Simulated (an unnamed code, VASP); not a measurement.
# Be3CdSe4 in VASP and in the unnamed code

INCAR

```
PREC = Accurate
ENCUT = 600
EDIFF = 1E-7
ISMEAR = 0
SIGMA = 0.15
LREAL = F
LASPH = T
NELM = 120
ALGO = Normal
ISIF = 3
LWAVE = F
LCHARG = F
GGA = PE
IBRION = 2
NSW = 36
EDIFFG = -0.08
GGA_COMPAT = F
NELMIN = 4
```

Contents of KPOINTS:

```
regular mesh
0
Gamma
  3 3 1
```

The input POSCAR:

```
Be3CdSe4
1.0
    3.9199790400      0.0000000000      0.0000000000
    0.0000000000      3.9199790400      0.0000000000
    0.0000000000      0.0000000000     11.0945493900
Be Cd Se
3 1 4
Direct
    0.5000000000      0.5000000000      0.7530459800
    0.0000000000      0.0000000000      0.5000000000
    0.5000000000      0.5000000000      0.2469540200
    0.0000000000      0.0000000000      0.0000000000
    0.0000000000      0.0000000000      0.2373400000
    0.5000000000      0.5000000000      0.0000000000
    0.0000000000      0.0000000000      0.7626600000
    0.5000000000      0.5000000000      0.5000000000
```

Input for the unnamed code:

```yaml
crystal:
  lattice:
    - [3.91997904, 0.0, 0.0]
    - [0.0, 3.91997904, 0.0]
    - [0.0, 0.0, 11.09454939]
  atoms:
    - { symbol: Be, position: [0.5, 0.5, 0.75304598] }
    - { symbol: Be, position: [0.0, 0.0, 0.5] }
    - { symbol: Be, position: [0.5, 0.5, 0.24695402] }
    - { symbol: Cd, position: [0.0, 0.0, 0.0] }
    - { symbol: Se, position: [0.0, 0.0, 0.23734] }
    - { symbol: Se, position: [0.5, 0.5, 0.0] }
    - { symbol: Se, position: [0.0, 0.0, 0.76266] }
    - { symbol: Se, position: [0.5, 0.5, 0.5] }
basis:
  ecutwfc: 420
kpoints:
  mp_grid: { grid: [3, 3, 1] }
hamiltonian:
  xc: pbe
scf:
  occupations: { method: gaussian, width: 0.15 }
  lower_state_search: "off"
output:
  forces: true
  stress: true
  eigenvalues: true
relax:
  adjacent_minimum: "off"
  f_tol: 0.08
  max_steps: 16
  cell: { stress_tol: 0.8 }
```

Change from the starting cell: species swapped into the GeTe4Pb3 type (P4/mmm, No. 123).

Alike in both runs: task relaxation of cell and atoms; functional PBE; k mesh 3 × 3 × 1; occupations gaussian, width 0.15 eV; no spin polarisation.

```csv
,VASP,unnamed code
version,VASP 6.6.1,unnamed code
potentials or method,"VASP PAW PBE potentials, release 64 (Be, Cd, Se), cutoff 600 eV","scalar-relativistic, plane waves, PAW"
valence electrons in the cell,42,90
```

```tsv
	VASP	unnamed code	unnamed code less VASP
gap on the k mesh at the Fermi level, each at its own relaxed structure (eV)	none	none	-
relaxed volume (Å³/atom)	18.09	18.01	-0.080
relaxed cell length with the largest relative difference (Å)	3.866	3.858	-0.0086
```

A gap of «none» marks a metal or a gap that the smearing closes. VASP's potentials hold 42 valence electrons a cell and the unnamed code's 90, so a difference there can come from the potentials and not from the codes.

The k mesh is coarse, so the values compare programs but aren't converged. Noted on VASP's run: the volume moved by over 15 %.

How long it took:

- unnamed code: 16 s of wall time on 1 thread of an Intel Xeon 6975P-C (Granite Rapids), started by `dft run input.yaml --threads 1 --pin off --max-ram 2560MiB --backend cpu --events-out ev --progress --plain --runs-dir out`.

Each run was timed once on a shared host, so it is rough. The unnamed code's time covers its whole relaxation, of 7 steps. The unnamed code was a development build. These times show the scale of the cost.
